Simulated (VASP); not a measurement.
Write the native input for VASP 6.6.1 that does the following.

```
Task                   : single point
Functional             : PBE
Potentials or basis    : VASP PAW PBE potentials, release 64 (C)
Cutoff                 : 520 eV
k mesh                 : 18 × 18 × 6
Occupations            : gaussian, width 0.15 eV
Spin                   : no spin polarisation
Dipole correction      : no
Further INCAR settings : ALGO = Normal; EDIFF = 1e-06; NBANDS = 16
```

The structure of C lies in POSCAR:

```
C
1.0
    1.2620124491     -2.1360444485      0.0000000000
    1.2620124491      2.1360444485      0.0000000000
    0.0000000000      0.0000000000      8.7070207245
C
4
Direct
    0.0833329406      0.9166670594      0.7503043452
    0.5833329406      0.4166670594      0.2496956548
    0.9166670594      0.0833329406      0.2496956548
    0.4166670594      0.5833329406      0.7503043452
```

This cell differs from its parent crystal: normal strain along x +0.0233, normal strain along y +0.0000.

These files were run (other wordings do the same):

INCAR

```
SYSTEM = C
ALGO = Normal
EDIFF = 1E-6
ENCUT = 520
GGA = PE
ISIF = 2
ISMEAR = 0
LASPH = .TRUE.
LCHARG = .FALSE.
LREAL = .FALSE.
LWAVE = .FALSE.
NBANDS = 16
NELM = 60
PREC = Accurate
SIGMA = 0.15
```

KPOINTS

```
k-points
0
G
  18 18 6
  0 0 0
```

Potentials or basis: VASP PAW PBE potentials, release 64 (C).

The run is started by

```bash
$ cat potpaw_PBE.64/C/POTCAR > POTCAR
$ mpirun -np 1 vasp_std > vasp.out
```

Results of the run:

```yaml
Pressure: -6.5 GPa
Largest_force: 0.178 eV/Å
```

Caveat: the cell differs from its parent crystal (normal strain along x +0.0233, normal strain along y +0.0000); the stress differs along the axes, from -17 to -0 GPa; this functional lacks dispersion, which binds layers or chains, so the pressure and a relaxed spacing across them are unreliable.

It took 90 s on 1 thread of Intel(R) Xeon(R) 6975P-C (Granite Rapids) (shared host), peak memory 0.3 GiB.
